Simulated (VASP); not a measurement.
SnGe: single point with LDA

System: SnGe, a slab with vacuum.

```
Sn Ge
1.0
     4.25872    0.00000    0.00000
    -2.12936    3.68816    0.00000
     0.00000    0.00000   24.60000
Sn Ge
1 1
Direct
  0.33333 0.66667 0.31849
  0.66667 0.33333 0.34817
```

```json
{"Program": "VASP 6.6.1", "Task": "single point", "Functional": "LDA", "Potentials or basis": "VASP PAW LDA potentials, release 64 (Sn_d, Ge_d)", "Cutoff": "410 eV", "k mesh": "6 × 6 × 1", "Occupations": "fermi-dirac, width 0.02 eV", "Spin": "no spin polarisation"}
```

The largest force is 0.004 eV/Å. The band gap on the k mesh is 0.19 eV.

Forces on the atoms (eV/Å):
```
Sn   0.000  0.000 -0.004
Ge   0.000  0.000  0.004
```

Levels at points of the mesh, in eV from the valence-band top:
| k point | band 10 | band 11 | band 12 | band 13 | band 14 | band 15 | band 16 | band 17 | band 18 | band 19 |
| --- | --- | --- | --- | --- | --- | --- | --- | --- | --- | --- |
| (0.00, 0.00, 0.00) | -21.09 | -10.49 | -3.22 | -0.21 | -0.21 | 0.50 | 2.32 | 3.82 | 3.82 | 4.43 |
| (0.50, 0.00, 0.00) | -21.06 | -8.65 | -6.73 | -1.70 | -1.00 | 0.74 | 1.66 | 5.13 | 6.05 | 6.58 |

Run time: 57 s on 1 thread of Intel(R) Xeon(R) Platinum 8259CL CPU @ 2.50GHz (Skylake/Cascade Lake), on a shared host, peak memory 0.28 GiB.

Caveat: semilocal functionals underestimate gaps, and a narrow one can read as zero; spin-orbit coupling is left out, which moves the levels of the heavy elements.
